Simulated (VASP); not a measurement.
# LiTlS2 in VASP: further runs, part 2 of 2

VASP 6.6.1. The steps go on from the part before.

### Step 4. Single point, PBE (shear xy strain -2.5%)

INCAR

```
SYSTEM = LiTlS2
PREC = Accurate
ENCUT = 520
EDIFF = 1E-6
ISMEAR = -1
SIGMA = 0.02
LREAL = .FALSE.
LASPH = .TRUE.
NELM = 100
ALGO = Normal
ISIF = 2
LWAVE = .FALSE.
LCHARG = .TRUE.
GGA = PE
LELF = .TRUE.
LVHAR = .TRUE.
NBANDS = 22
```

KPOINTS

```
regular mesh
0
G
  8 8 8
  0 0 0
```

POSCAR

```
LiTlS2
1.0
    2.0158777678      1.1466737356      6.6865485129
   -2.0456583658      1.1982552445      6.6865485129
    0.0297805980     -2.3449289801      6.6865485129
Li Tl S
1 1 2
Direct
    1.0204966598     -0.0010211956      0.0086534713
    0.4823704935      0.4957327694      0.4899791138
    0.3743556883      0.3643912600      0.3685391332
    0.8727771583      0.8908971661      0.8828282817
```

Potentials or basis: VASP PAW PBE potentials, release 64 (Li_sv, Tl_d, S).

On the command line:

```
> cat potpaw_PBE.64/Li_sv/POTCAR potpaw_PBE.64/Tl_d/POTCAR potpaw_PBE.64/S/POTCAR > POTCAR
> mpirun -np 1 vasp_std > vasp.out
```

OUTCAR:

```text
SYSTEM = LiTlS2
   PREC = Accurate
   ENCUT = 520
   EDIFF = 1E-6
   ISMEAR = -1
   LREAL = .FALSE.
   LASPH = .TRUE.
   NELM = 100
   ISIF = 2
   GGA = PE

 ion  position               nearest neighbor table
   1  0.020  0.999  0.009-   3 2.40   3 2.40   3 2.41   4 2.55
   2  0.482  0.496  0.490-   3 2.41   4 2.62   4 2.63   4 2.65
   3  0.374  0.364  0.369-   1 2.40   1 2.40   1 2.41   2 2.41
   4  0.873  0.891  0.883-   1 2.55   2 2.62   2 2.63   2 2.65

  LATTYP: Found a triclinic cell.
 ALAT       =     4.0618636630
 B/A-ratio  =     1.0109369406
 C/A-ratio  =     1.7423841375
 COS(alpha) =     0.0041620288
 COS(beta)  =     0.2827555781
 COS(gamma) =     0.5163462496

  Lattice vectors:

 A1 = (  -4.0615361336,   0.0515815089,   0.0000000000)
 A2 = (  -2.0754389638,   3.5431842246,   0.0000000000)
 A3 = (  -2.0158777678,  -1.1466737356,  -6.6865485129)

Analysis of symmetry for initial positions (statically):
=====================================================================
 Subroutine PRICEL returns:
 Original cell was already a primitive cell.

 Routine SETGRP: Setting up the symmetry group for a
 triclinic supercell.

 Subroutine GETGRP returns: Found  1 space group operations
 (whereof  1 operations were pure point group operations)
 out of a pool of  2 trial point group operations.

The static configuration has the point symmetry C_1 .

Analysis of symmetry for dynamics (positions and initial velocities):
=====================================================================
 Subroutine PRICEL returns:
 Original cell was already a primitive cell.

 Routine SETGRP: Setting up the symmetry group for a
 triclinic supercell.

 Subroutine GETGRP returns: Found  1 space group operations
 (whereof  1 operations were pure point group operations)
 out of a pool of  2 trial point group operations.

The dynamic configuration has the point symmetry C_1 .

 Subroutine INISYM returns: Found  1 space group operations
 (whereof  1 operations are pure point group operations),
 and found     1 'primitive' translations

----------------------------------------------------------------------------------------

                                     Primitive cell

  volume of cell :      95.5088

  direct lattice vectors                    reciprocal lattice vectors
     2.015877768  1.146673736  6.686548513     0.248057586  0.145301047  0.049851330
    -2.045658366  1.198255245  6.686548513    -0.244446375  0.139046247  0.049851330
     0.029780598 -2.344928980  6.686548513    -0.003611211 -0.284347294  0.049851330

  length of vectors
     7.077326815  7.094396718  7.085866907     0.291770655  0.285609951  0.288706736

  position of ions in fractional coordinates (direct lattice)
     0.020496660  0.998978804  0.008653471
     0.482370493  0.495732769  0.489979114
     0.374355688  0.364391260  0.368539133
     0.872777158  0.890897166  0.882828282

  ion indices of the primitive-cell ions
   primitive index   ion index
                 1           1
                 2           2
                 3           3
                 4           4

----------------------------------------------------------------------------------------

 KPOINTS: regular mesh

Automatic generation of k-mesh.
 Grid dimensions read from file:
 generate k-points for:    8    8    8

 Generating k-lattice:

  Cartesian coordinates                     Fractional coordinates (reciprocal lattice)
     0.031007198  0.018162631  0.006231416     0.125000000 -0.000000000 -0.000000000
    -0.030555797  0.017380781  0.006231416    -0.000000000  0.125000000 -0.000000000
    -0.000451401 -0.035543412  0.006231416     0.000000000  0.000000000  0.125000000

  Length of vectors
     0.036471332  0.035701244  0.036088342

  Shift w.r.t. Gamma in fractional coordinates (k-lattice)
     0.000000000  0.000000000  0.000000000

 Subroutine IBZKPT returns following result:
 ===========================================

 Found    260 irreducible k-points:

 Following reciprocal coordinates:
            Coordinates               Weight
  0.000000  0.000000  0.000000      1.000000
  0.125000  0.000000 -0.000000      2.000000
  0.250000  0.000000 -0.000000      2.000000
  0.375000  0.000000  0.000000      2.000000
  0.500000  0.000000 -0.000000      1.000000
 -0.000000  0.125000 -0.000000      2.000000
[... 16 lines left out ...]
  0.125000  0.375000  0.000000      2.000000
  0.250000  0.375000 -0.000000      2.000000
 [... further k-points ...]
   k-points           NKPTS =    260   k-points in BZ     NKDIM =    260   number of bands    NBANDS=     22
   number of dos      NEDOS =    301   number of ions     NIONS =      4
   total plane-waves  NPLWV = 157464
   dimension x,y,z NGX =    54 NGY =   54 NGZ =   54
   dimension x,y,z NGXF=   108 NGYF=  108 NGZF=  108
   ions per type =               1   1   2
   NGX,Y,Z   is equivalent  to a cutoff of  12.68, 12.65, 12.67 a.u.
   NGXF,Y,Z  is equivalent  to a cutoff of  25.37, 25.31, 25.34 a.u.
 SYSTEM =  LiTlS2
   PREC   = accura    normal or accurate (medium, high low for compatibility)
   ISTART =      0    job   : 0-new  1-cont  2-samecut
   ICHARG =      2    charge: 1-file 2-atom 10-const
   ISPIN  =      1    spin polarized calculation?
   LNONCOLLINEAR =      F non collinear calculations
   LSORBIT =      F    spin-orbit coupling
   LASPH  =      T    aspherical Exc in radial PAW
   ENCUT  =  520.0 eV  38.22 Ry    6.18 a.u.  13.16 13.19 13.18*2*pi/ulx,y,z
   NELM   =    100;   NELMIN=  2; NELMDL= -5     # of ELM steps
   EDIFF  = 0.1E-05   stopping-criterion for ELM
   LREAL  =      F    real-space projection
[... 7 lines left out ...]
   TEBEG  =    0.0;   TEEND  =   0.0 temperature during run
   PSTRESS=    0.0 pullay stress
   NELECT =      28.0000    total number of electrons
   NUPDOWN=      -1.0000    fix difference up-down
   EMIN   =  10.00;   EMAX   =-10.00  energy-range for DOS
   EFERMI =   0.00;   METHOD = LEGACY
   ISMEAR =    -1;   SIGMA  =   0.02  broadening in eV -4-tet -1-fermi 0-gaus
   EFERMI_NEDOS =   21; number of points for ismear=-14 and -15
   IALGO  =     38    algorithm
   IMIX   =      4    mixing-type and parameters
     AMIX     =   0.40;   BMIX     =  1.00
     AMIX_MAG =   1.60;   BMIX_MAG =  1.00
  volume/ion in A,a.u.               =      23.88       161.13
  Fermi-wavevector in a.u.,A,eV,Ry     =   1.087543  2.055158 16.092287  1.182750
  Thomas-Fermi vector in A             =   2.223705
   LORBIT       =      0    0 simple, 1 ext, 2 COOP (PROOUT), +10 PAW based schemes
   GGA     = PE    functional components
   LHFCALC =     F    Hartree Fock is set to
   AEXX    =    0.0000 exact exchange contribution
   IVDW    =     0    specifies the selected vdW correction
   LEPSILON=     F    determine dielectric tensor
   LRPA    =     F    only Hartree local field effects (RPA)
 non-spin polarized calculation
  energy-cutoff  :      520.00
  volume of cell :       95.51
 maximum number of plane-waves:      2602
 NGX is ok and might be reduce to    54
   NGX = 27   NGY = 27   NGZ = 27

 number of electron      28.0000002 magnetization

 Free energy of the ion-electron system (eV)
  ---------------------------------------------------
  ext. energy  EPLUGINS =         0.00000000
  ---------------------------------------------------
  free energy    TOTEN  =       -14.64643961 eV

  energy without entropy =      -14.64634215  energy(sigma->0) =      -14.64639088

 E-fermi :   2.5655     XC(G=0):  -8.5749

 val. band max:        2.5173080612   @ k =   0.0000   0.0000   0.0000
 cond. band min:       2.5958211471   @ k =   0.0000   0.0000   0.0000
 fundamental gap:      0.0785130859
 Fermi energy:         2.5655406884

 k-point     1 :       0.0000    0.0000    0.0000
  band No.  band energies     occupation
      1     -41.5150      2.00000
      2     -10.3814      2.00000
      3      -9.5933      2.00000
      4      -8.6006      2.00000
      5      -8.5941      2.00000
      6      -8.3877      2.00000
[... 14 lines left out ...]
     21      10.4459      0.00000
     22      10.9615      0.00000
[... 552 lines left out ...]
  band No.  band energies     occupation
      1     -41.5146      2.00000
      2     -10.2604      2.00000
      3      -9.5088      2.00000
      4      -8.5402      2.00000
      5      -8.4409      2.00000
      6      -8.3609      2.00000
[... 14 lines left out ...]
     21      11.2265      0.00000
     22      12.0005      0.00000

 [... further k-points ...]

------------------------ aborting loop because EDIFF is reached ----------------------------------------

  FORCE on cell =-STRESS in cart. coord.  units (eV):
  Direction    XX          YY          ZZ          XY          YZ          ZX
  --------------------------------------------------------------------------------------
  -------------------------------------------------------------------------------------
  Total        0.6659299      0.6881661      0.8553455      0.2451706     -0.0017432     -0.0854824
  in kB       11.1710985     11.5441148     14.3485799      4.1127821     -0.0292428     -1.4339828
  external PRESSURE =      12.3545977 kB  Pullay stress =       0.0000000 kB

 VOLUME and BASIS-vectors are now :
 -----------------------------------------------------------------------------
  energy-cutoff  :      520.00
  volume of cell :       95.51
      direct lattice vectors                 reciprocal lattice vectors
     2.015877768  1.146673736  6.686548513     0.248057586  0.145301047  0.049851330
    -2.045658366  1.198255245  6.686548513    -0.244446375  0.139046247  0.049851330
     0.029780598 -2.344928980  6.686548513    -0.003611211 -0.284347294  0.049851330

 POSITION                                       TOTAL-FORCE (eV/Angst)
 -----------------------------------------------------------------------------------
     -2.00199      1.20024      6.87463         0.001597      0.000172      0.019945
     -0.02711     -0.00183      9.81640         0.004636     -0.000637      0.022720
      0.02021      0.00170      7.40392         0.000238     -0.000145     -0.192266
     -0.03677     -0.00186     17.69597        -0.006472      0.000610      0.149600
 -----------------------------------------------------------------------------------
    total drift:                               -0.000108      0.000041      0.000431

  FREE ENERGIE OF THE ION-ELECTRON SYSTEM (eV)
  ---------------------------------------------------
  free  energy   TOTEN  =       -14.6464396103 eV

  energy  without entropy=      -14.6463421539  energy(sigma->0) =      -14.64639088
```

stdout:

```text
POSCAR found type information on POSCAR LiTlS
 POSCAR found :  3 types and       4 ions
 scaLAPACK will be used
 LDA part: xc-table for (Slater+PW92), standard interpolation
 POSCAR, INCAR and KPOINTS ok, starting setup
 FFT: planning ... GRIDC
 FFT: planning ... GRID_SOFT
 FFT: planning ... GRID
 WAVECAR not read
 entering main loop
```

It took 13 min on 1 thread of Intel Xeon 6975P-C (Granite Rapids), shared host; peak memory 0.75 GiB.

What came out:

```
Free energy            : -14.6464 eV
Largest force          : 0.192 eV/Å
Band gap on the k mesh : 0.08 eV
```

Forces on the atoms (eV/Å):
```
Li   0.002  0.000  0.020
Tl   0.005 -0.001  0.023
S    0.000  0.000 -0.192
S   -0.006  0.001  0.150
```

Levels at points of the mesh, in eV from the valence-band top:
```
           k point  band 10  band 11  band 12  band 13  band 14  band 15  band 16  band 17  band 18  band 19
(0.00, 0.00, 0.00)    -1.33    -1.25    -0.65    -0.11     0.00     0.08     4.79     5.47     5.67     6.64
(0.50, 0.00, 0.00)    -2.89    -2.22    -2.15    -1.81    -0.77     2.18     4.04     5.89     6.55     6.59
(0.00, 0.50, 0.00)    -2.85    -2.29    -1.99    -1.83    -0.61     2.33     4.06     5.91     6.57     6.81
(0.50, 0.50, 0.00)    -3.07    -2.20    -1.73    -1.10    -0.47     1.23     3.08     5.94     6.09     7.20
(0.00, 0.00, 0.50)    -2.86    -2.26    -2.07    -1.82    -0.69     2.25     4.05     5.90     6.55     6.70
(0.50, 0.00, 0.50)    -3.10    -2.12    -1.72    -1.11    -0.39     1.28     3.12     6.02     6.15     7.22
(0.00, 0.50, 0.50)    -3.04    -2.28    -1.76    -1.08    -0.54     1.18     3.05     5.87     6.02     7.20
(0.50, 0.50, 0.50)    -2.06    -1.26    -1.18    -0.23    -0.13     1.16     4.84     5.78     5.98     6.38
```

Caveat: the cell differs from its parent crystal (shear xy strain -2.5%); the cutoff is under 1.25 times the usual one of these potentials, so pressure, stress and relaxed cells hold a basis-set (Pulay) error; spin-orbit coupling is left out, which moves the levels of the heavy elements.

### Step 5. Summary

| level | cell | gap on the mesh (eV) | largest force (eV/Å) |
| --- | --- | --- | --- |
| PBE | a = 7.032 Å, angles 33.6°, 4 atoms, uniaxial z strain -0.9% | 0.13 | 0.19 |
| r2SCAN | a = 7.032 Å, angles 33.6°, 4 atoms, uniaxial z strain -0.9% | 0.40 | 0.03 |
| PBE | a = 7.077, b = 7.094, c = 7.086 Å, angles 33.7, 33.0, 33.3°, 4 atoms, shear xy strain -2.5% | 0.08 | 0.19 |

Alike in all rows: task single point; potentials or basis VASP PAW PBE potentials, release 64 (Li_sv, Tl_d, S); no spin polarisation; k mesh 8 × 8 × 8; cutoff (eV) 520; smearing fermi-dirac 0.02 eV.

Caveats: the cutoff is under 1.25 times the usual one of these potentials, so pressure, stress and relaxed cells hold a basis-set (Pulay) error; spin-orbit coupling is left out, which moves the levels of the heavy elements; the PAW data sets were made with another functional, which shifts forces and pressure a little (at least some runs).

Absolute energies hang on the potentials; compare differences alone.
